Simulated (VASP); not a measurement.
# Cu (C2/m) in VASP: single point with r2SCAN

Aim: the single point of Cu with r2SCAN.

All numbers are computed with VASP 6.6.1; they aren't measurements. Logs are shortened: lines on timing, memory, paths and dates and some standing lists are left out, and cuts for length are marked.

### Step 1. The cell of the first run

Symmetry: C2/m, No. 12, monoclinic system. The conventional cell has a = 3.988 Å, b = 2.886 Å, c = 3.988 Å, α = 90.00°, β = 92.71°, γ = 90.00°. Within 3.2 Å of Cu (site symmetry m) lie 13 Cu at 2.38 to 3.20 Å.

### Step 2. Single point, r2SCAN (atoms displaced along a vibrational mode)

File POSCAR:

```
Cu
1.0
    1.4427933200     -1.4427933200     -1.3760814500
    1.4427933200      1.4427933200     -1.3760814500
    2.8855866400      0.0000000000      2.7521629000
Cu
2
Direct
   -0.0752252587     -0.0752252587     -0.0001618289
    0.5752252587      0.5752252587      0.5001618289
```

File INCAR.step1:

```
SYSTEM = Cu
PREC = Accurate
ENCUT = 520
ISMEAR = 0
SIGMA = 0.15
LREAL = .False.
LASPH = .True.
NELM = 100
NBANDS = 18
GGA = PE
ALGO = Normal
EDIFF = 1E-4
LWAVE = .True.
LCHARG = .False.
```

File INCAR.step2:

```
SYSTEM = Cu
PREC = Accurate
ENCUT = 520
EDIFF = 1E-7
ISMEAR = 0
SIGMA = 0.15
LREAL = .False.
LASPH = .True.
NELM = 100
ALGO = Normal
ISIF = 2
LWAVE = .False.
LCHARG = .True.
METAGGA = R2SCAN
LMIXTAU = .True.
LELF = .True.
LVHAR = .True.
NBANDS = 18
ISTART = 1
```

File KPOINTS:

```
Automatic mesh
0
Gamma
  20 20 12
  0 0 0
```

Potentials or basis: VASP PAW PBE potentials, release 64 (Cu).

Command:

```
$ cat potpaw_PBE.64/Cu/POTCAR > POTCAR
$ cp INCAR.step1 INCAR
$ mpirun -np 1 vasp_std > vasp.out
$ cp INCAR.step2 INCAR
$ mpirun -np 1 vasp_std > vasp.out
```

OUTCAR:

```text
SYSTEM = Cu
   PREC = Accurate
   ENCUT = 520
   EDIFF = 1E-7
   ISMEAR = 0
   LREAL = .False.
   LASPH = .True.
   NELM = 100
   ISIF = 2
   METAGGA = R2SCAN
   ISTART = 1

 ion  position               nearest neighbor table
   1  0.925  0.925  1.000-   2 2.38   2 2.49   2 2.51   2 2.51   2 2.56   2 2.56
   2  0.575  0.575  0.500-   1 2.38   1 2.49   1 2.51   1 2.51   1 2.56   1 2.56

  LATTYP: Found a base centered monoclinic cell.
 ALAT       =     3.9876071628
 B/A-ratio  =     0.7236386440
 C/A-ratio  =     1.0000000000
 COS(beta)  =    -0.0473057741

  Lattice vectors:

 A1 = (  -1.4427933200,   1.4427933200,   1.3760814500)
 A2 = (  -1.4427933200,  -1.4427933200,   1.3760814500)
 A3 = (   2.8855866400,   0.0000000000,   2.7521629000)

Analysis of symmetry for initial positions (statically):
=====================================================================
 Subroutine PRICEL returns:
 Original cell was already a primitive cell.

 Routine SETGRP: Setting up the symmetry group for a
 base centered monoclinic supercell.

 Subroutine GETGRP returns: Found  4 space group operations
 (whereof  2 operations were pure point group operations)
 out of a pool of  4 trial point group operations.

The static configuration has the point symmetry C_1h.
 The point group associated with its full space group is C_2h.

Analysis of symmetry for dynamics (positions and initial velocities):
=====================================================================
 Subroutine PRICEL returns:
 Original cell was already a primitive cell.

 Routine SETGRP: Setting up the symmetry group for a
 base centered monoclinic supercell.

 Subroutine GETGRP returns: Found  4 space group operations
 (whereof  2 operations were pure point group operations)
 out of a pool of  4 trial point group operations.

The dynamic configuration has the point symmetry C_1h.
 The point group associated with its full space group is C_2h.

 Subroutine INISYM returns: Found  4 space group operations
 (whereof  2 operations are pure point group operations),
 and found     1 'primitive' translations

----------------------------------------------------------------------------------------

                                     Primitive cell

  volume of cell :      22.9162

  direct lattice vectors                    reciprocal lattice vectors
     1.442793320 -1.442793320 -1.376081450     0.173274991 -0.346549983 -0.181675293
     1.442793320  1.442793320 -1.376081450     0.173274991  0.346549983 -0.181675293
     2.885586640  0.000000000  2.752162900     0.173274991  0.000000000  0.181675293

  length of vectors
     2.461078074  2.461078074  3.987607163     0.427933435  0.427933435  0.251058030

  position of ions in fractional coordinates (direct lattice)
     0.924774741  0.924774741  0.999838171
     0.575225259  0.575225259  0.500161829

  ion indices of the primitive-cell ions
   primitive index   ion index
                 1           1
                 2           2

----------------------------------------------------------------------------------------

 KPOINTS: Automatic mesh

Automatic generation of k-mesh.
 Grid dimensions read from file:
 generate k-points for:   20   20   12

 Generating k-lattice:

  Cartesian coordinates                     Fractional coordinates (reciprocal lattice)
     0.008663750 -0.017327499 -0.009083765     0.050000000 -0.000000000  0.000000000
     0.008663750  0.017327499 -0.009083765    -0.000000000  0.050000000  0.000000000
     0.014439583  0.000000000  0.015139608     0.000000000  0.000000000  0.083333333

  Length of vectors
     0.021396672  0.021396672  0.020921503

  Shift w.r.t. Gamma in fractional coordinates (k-lattice)
     0.000000000  0.000000000  0.000000000

 Subroutine IBZKPT returns following result:
 ===========================================

 Found   1272 irreducible k-points:

 Following reciprocal coordinates:
            Coordinates               Weight
  0.000000  0.000000  0.000000      1.000000
  0.050000 -0.000000  0.000000      4.000000
  0.100000 -0.000000  0.000000      4.000000
  0.150000 -0.000000  0.000000      4.000000
  0.200000 -0.000000  0.000000      4.000000
  0.250000 -0.000000  0.000000      4.000000
[... 16 lines left out ...]
 -0.400000  0.050000 -0.000000      4.000000
 -0.350000  0.050000 -0.000000      4.000000
 [... further k-points ...]
   k-points           NKPTS =   1272   k-points in BZ     NKDIM =   1272   number of bands    NBANDS=     18
   number of dos      NEDOS =    301   number of ions     NIONS =      2
   total plane-waves  NPLWV =   9720
   dimension x,y,z NGX =    18 NGY =   18 NGZ =   30
   dimension x,y,z NGXF=    36 NGYF=   36 NGZF=   60
   ions per type =               2
   NGX,Y,Z   is equivalent  to a cutoff of  12.16, 12.16, 12.51 a.u.
   NGXF,Y,Z  is equivalent  to a cutoff of  24.32, 24.32, 25.01 a.u.
 SYSTEM =  Cu
   PREC   = accura    normal or accurate (medium, high low for compatibility)
   ISTART =      1    job   : 0-new  1-cont  2-samecut
   ICHARG =      0    charge: 1-file 2-atom 10-const
   ISPIN  =      1    spin polarized calculation?
   LNONCOLLINEAR =      F non collinear calculations
   LSORBIT =      F    spin-orbit coupling
   LASPH  =      T    aspherical Exc in radial PAW
   ENCUT  =  520.0 eV  38.22 Ry    6.18 a.u.   4.58  4.58  7.41*2*pi/ulx,y,z
   NELM   =    100;   NELMIN=  2; NELMDL=  0     # of ELM steps
   EDIFF  = 0.1E-06   stopping-criterion for ELM
   LREAL  =      F    real-space projection
   EDIFFG = 0.1E-05   stopping-criterion for IOM
   NSW    =      0    number of steps for IOM
   IBRION =     -1    ionic relax: 0-MD 1-quasi-New 2-CG
   NFREE  =      0    steps in history (QN), initial steepest desc. (CG)
   ISIF   =      2    stress and relaxation
   ISYM   =      2    0-nonsym 1-usesym 2-fastsym
   POTIM  = 0.5000    time-step for ionic-motion
   TEBEG  =    0.0;   TEEND  =   0.0 temperature during run
   PSTRESS=    0.0 pullay stress
   NELECT =      22.0000    total number of electrons
   NUPDOWN=      -1.0000    fix difference up-down
   EMIN   =  10.00;   EMAX   =-10.00  energy-range for DOS
   EFERMI =   0.00;   METHOD = LEGACY
   ISMEAR =     0;   SIGMA  =   0.15  broadening in eV -4-tet -1-fermi 0-gaus
   EFERMI_NEDOS =   21; number of points for ismear=-14 and -15
   IALGO  =     38    algorithm
   IMIX   =      4    mixing-type and parameters
     AMIX     =   0.40;   BMIX     =  1.00
     AMIX_MAG =   1.60;   BMIX_MAG =  1.00
  volume/ion in A,a.u.               =      11.46        77.32
  Fermi-wavevector in a.u.,A,eV,Ry     =   1.614984  3.051878 35.486359  2.608174
  Thomas-Fermi vector in A             =   2.709805
   LORBIT       =      0    0 simple, 1 ext, 2 COOP (PROOUT), +10 PAW based schemes
   METAGGA = R2SCAN    functional components
   LHFCALC =     F    Hartree Fock is set to
   AEXX    =    0.0000 exact exchange contribution
   IVDW    =     0    specifies the selected vdW correction
   LEPSILON=     F    determine dielectric tensor
   LRPA    =     F    only Hartree local field effects (RPA)
 non-spin polarized calculation
 Gauss-broadening in eV      SIGMA  =   0.15
  energy-cutoff  :      520.00
  volume of cell :       22.92
 maximum number of plane-waves:       636
   NGX =  9   NGY =  9   NGZ = 15

 number of electron      22.0000024 magnetization

 Free energy of the ion-electron system (eV)
  ---------------------------------------------------
  ext. energy  EPLUGINS =         0.00000000
  ---------------------------------------------------
  free energy    TOTEN  =       -21.49562853 eV

  energy without entropy =      -21.48950337  energy(sigma->0) =      -21.49256595

 E-fermi :   7.7847     XC(G=0): -13.9319

 val. band max:        7.7838848223   @ k =   0.5000   0.2000   0.1667
 cond. band min:       7.8008162990   @ k =   0.1500  -0.0000   0.1667
 fundamental gap:      0.0169314767
 Fermi energy:         7.7846708355

 k-point     1 :       0.0000    0.0000    0.0000
  band No.  band energies     occupation
      1      -2.1199      2.00000
      2       2.4325      2.00000
      3       3.7612      2.00000
      4       4.2257      2.00000
      5       4.6603      2.00000
      6       4.8583      2.00000
[... 10 lines left out ...]
     17      30.2717      0.00000
     18      34.4903      0.00000

 k-point     2 :       0.0500   -0.0000    0.0000
  band No.  band energies     occupation
      1      -2.0445      2.00000
      2       2.4709      2.00000
      3       3.7643      2.00000
      4       4.2386      2.00000
      5       4.6718      2.00000
      6       4.8416      2.00000
[... 10 lines left out ...]
     17      31.1716      0.00000
     18      33.4789      0.00000

 k-point     3 :       0.1000   -0.0000    0.0000
  band No.  band energies     occupation
      1      -1.8198      2.00000
      2       2.5794      2.00000
      3       3.7719      2.00000
      4       4.2715      2.00000
      5       4.7067      2.00000
      6       4.7705      2.00000
[... 10 lines left out ...]
     17      31.2310      0.00000
     18      32.4267      0.00000

 k-point     4 :       0.1500   -0.0000    0.0000
  band No.  band energies     occupation
      1      -1.4512      2.00000
      2       2.7378      2.00000
      3       3.7802      2.00000
      4       4.3100      2.00000
      5       4.5568      2.00000
      6       4.7734      2.00000
[... 375 lines left out ...]
      4       4.0475      2.00000
      5       4.2644      2.00000
      6       4.6369      2.00000
[... 10 lines left out ...]
     17      23.3035      0.00000
     18      31.0496      0.00000

 k-point    23 :      -0.4000    0.0500   -0.0000
  band No.  band energies     occupation
      1       2.0214      2.00000
      2       3.0723      2.00000
      3       3.2838      2.00000
      4       4.0104      2.00000
      5       4.3205      2.00000
      6       4.6160      2.00000
[... 10 lines left out ...]
     17      23.1543      0.00000
     18      31.0021      0.00000

 k-point    24 :      -0.3500    0.0500   -0.0000
  band No.  band energies     occupation
      1       1.3864      2.00000
      2       3.1050      2.00000
      3       3.4138      2.00000
      4       3.9374      2.00000
      5       4.3962      2.00000
      6       4.5780      2.00000
[... 10 lines left out ...]
     17      23.3054      0.00000
     18      30.9724      0.00000

 [... further k-points ...]

------------------------ aborting loop because EDIFF is reached ----------------------------------------

  FORCE on cell =-STRESS in cart. coord.  units (eV):
  Direction    XX          YY          ZZ          XY          YZ          ZX
  --------------------------------------------------------------------------------------
  -------------------------------------------------------------------------------------
  Total        0.6915590     -0.5182439      1.3782843      0.0000000      0.0000000     -0.0714275
  in kB       48.3501106    -36.2328460     96.3622711      0.0000000      0.0000000     -4.9938314
  external PRESSURE =      36.1598452 kB  Pullay stress =       0.0000000 kB

 VOLUME and BASIS-vectors are now :
 -----------------------------------------------------------------------------
  energy-cutoff  :      520.00
  volume of cell :       22.92
      direct lattice vectors                 reciprocal lattice vectors
     1.442793320 -1.442793320 -1.376081450     0.173274991 -0.346549983 -0.181675293
     1.442793320  1.442793320 -1.376081450     0.173274991  0.346549983 -0.181675293
     2.885586640  0.000000000  2.752162900     0.173274991  0.000000000  0.181675293

 POSITION                                       TOTAL-FORCE (eV/Angst)
 -----------------------------------------------------------------------------------
      5.55364      0.00000      0.20659         0.231788      0.000000     -0.427848
      3.10312      0.00000     -0.20659        -0.231788      0.000000      0.427848
 -----------------------------------------------------------------------------------
    total drift:                                0.000000     -0.000000      0.000000

  FREE ENERGIE OF THE ION-ELECTRON SYSTEM (eV)
  ---------------------------------------------------
  free  energy   TOTEN  =       -21.4956285281 eV

  energy  without entropy=      -21.4895033704  energy(sigma->0) =      -21.49256595
```

Run time: 39 min. Hardware: 1 thread of Intel Xeon 8259CL, shared host; peak memory 0.5 GiB.

What came out:

```
Free energy            : -21.4956 eV
Pressure               : 3.6 GPa
Largest force          : 0.487 eV/Å
Band gap on the k mesh : zero (bands 11 and 12 overlap by 5.69 eV)
```

Forces on the atoms (eV/Å):
```
Cu   0.232  0.000 -0.428
Cu  -0.232  0.000  0.428
```

Stress tensor (GPa, compression positive):
```
 4.84  0.00 -0.50
 0.00 -3.62  0.00
-0.50  0.00  9.64
```

Levels at points of the mesh, in eV from the Fermi level:
| k point | band 8 | band 9 | band 10 | band 11 | band 12 | band 13 | band 14 | band 15 |
| --- | --- | --- | --- | --- | --- | --- | --- | --- |
| (0.00, 0.00, 0.00) | -2.41 | -2.32 | -1.90 | -1.83 | -0.55 | 4.96 | 19.00 | 19.16 |
| (0.50, 0.00, 0.00) | -2.17 | -2.04 | -1.69 | -0.35 | 0.91 | 7.70 | 8.97 | 10.53 |
| (0.50, 0.50, 0.00) | -1.74 | -1.60 | -1.51 | 0.89 | 3.55 | 8.16 | 9.75 | 11.68 |
| (0.00, 0.00, 0.50) | -2.66 | -2.35 | -2.14 | -1.95 | -1.88 | 14.77 | 14.79 | 20.20 |
| (0.50, 0.00, 0.50) | -2.18 | -1.89 | -1.84 | -0.35 | -0.02 | 4.13 | 4.66 | 18.55 |
| (0.50, 0.50, 0.50) | -2.04 | -1.58 | -1.52 | 1.89 | 2.73 | 6.80 | 7.79 | 11.83 |

Caveat: the cell differs from its parent crystal (atoms displaced along a vibrational mode); the stress differs along the axes, from -4 to 10 GPa; the PAW data sets were made with another functional, which shifts forces and pressure a little.
